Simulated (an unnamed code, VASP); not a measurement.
## Al4GaRu2 in VASP and in the unnamed code

```
Al Ga Ru
1.0
     3.20500   -3.82500    0.00000
     3.20500    3.82500    0.00000
     0.00000    0.00000    4.22000
Al Ga Ru
4 1 2
Direct
  0.33530 0.95810 0.25000
  0.66470 0.04190 0.75000
  0.04190 0.66470 0.75000
  0.95810 0.33530 0.25000
  0.50000 0.50000 0.00000
  0.82770 0.82770 0.25000
  0.17230 0.17230 0.75000
```

Alike in both runs: task relaxation of cell and atoms; functional PBE; k mesh 3 × 3 × 4; occupations gaussian, width 0.2 eV; no spin polarisation.

|  | VASP | unnamed code |
| --- | --- | --- |
| version | VASP 6.6.1 | unnamed code |
| potentials or method | VASP PAW PBE potentials, release 64 (Al, Ga_d, Ru_pv) | scalar-relativistic, plane waves, PAW |
| plane-wave cutoff (eV) | 600 | 420 |
| valence electrons in the cell | 53 | 57 |

|  | VASP | unnamed code | unnamed code less VASP |
| --- | --- | --- | --- |
| gap on the k mesh at the Fermi level, each at its own relaxed structure (eV) | none | none | - |
| relaxed volume (Å³/atom) | 15.87 | 15.84 | -0.027 |
| relaxed length of the cell vector where the two differ most in proportion (Å) | 5.058 | 5.054 | -0.0040 |

A gap of «none» marks a metal or a gap that the smearing closes. VASP's potentials hold 53 valence electrons a cell and the unnamed code's 57, so a difference there can come from the potentials and not from the codes.

The k mesh is coarse, so the values compare programs but aren't converged.

Cost of the runs:

- unnamed code: 23 s of wall time on 1 thread of an Arm Neoverse V1, started by `dft run input.yaml --threads 1 --pin off --max-ram 2560MiB --backend cpu --events-out ev --progress --plain --runs-dir out`.

Each time is that of a single run on a shared host, so it is rough. The unnamed code's time covers its whole relaxation, of 5 steps. The unnamed code was a development build. These times show the scale of the cost.
